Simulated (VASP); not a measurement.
Set up this calculation in VASP 6.6.1, as the native input.

```yaml
Task: single point
Functional: PBE
Potentials_or_basis: VASP PAW PBE potentials, release 64 (Cl)
Cutoff: 520 eV
k_mesh: 1 × 1 × 1
Occupations: fermi-dirac, width 0.02 eV
Spin: no spin polarisation
Dipole_correction: no
Further_INCAR_settings: LREAL = Auto; ALGO = Normal; EDIFF = 1e-06; NBANDS = 70
```

The structure of Cl lies in POSCAR:

```
Cl
1.0
    8.4343270000      0.0000000000      0.0000000000
    0.0000000000      8.4343270000      0.0000000000
    0.0000000000      0.0000000000      8.4343270000
Cl
16
Direct
    0.5139829177      0.8626295850      0.8010597645
    0.4625739552      0.8511408201      0.5725175227
    0.0514326751      0.3890529736      0.0442596072
    0.0294155064      0.1632495396      0.1145319597
    0.5379919465      1.0655266271      0.2393907659
    0.5263727622      0.8156074575      0.1983560751
    0.4977160596      0.4430821807      0.1910525878
    0.5223179040      0.4449673341      0.4323996449
   -0.0253487919      0.4585072407      0.4703398386
    0.0384381587      0.6843699563      0.3830536805
    0.9997833852      0.7938985529      0.8186782419
    1.1549232085      0.6101850213      0.8360833058
    0.4766355395      0.2167807817      0.8355142029
    0.4971943820      0.4579381378      0.8106752323
    0.9048854757      0.1299095944      0.7988663470
    0.8376957640      0.1488678350      0.5632103190
```

One way to write it, as run:

INCAR

```
ALGO = Normal ; EDIFF = 1E-6
ENCUT = 520 ; GGA = PE
ISIF = 2 ; ISMEAR = -1
LASPH = True ; LCHARG = False
LREAL = Auto ; LWAVE = False
NBANDS = 70 ; NELM = 100
PREC = Accurate ; SIGMA = 0.02
```

KPOINTS

```
k-points
0
Gamma
  1 1 1
```

Potentials or basis: VASP PAW PBE potentials, release 64 (Cl).

Launch:

```console
$ cat potpaw_PBE.64/Cl/POTCAR > POTCAR
$ mpirun -np 1 vasp_gam > vasp.out
```

It gave:

The pressure is -0.6 GPa. The largest force is 1.258 eV/Å.

Caveat: the k points lie up to 0.74 Å⁻¹ apart.

It took 120 s on 1 thread of Intel Xeon 8259CL, on a shared host, peak memory 0.49 GiB.
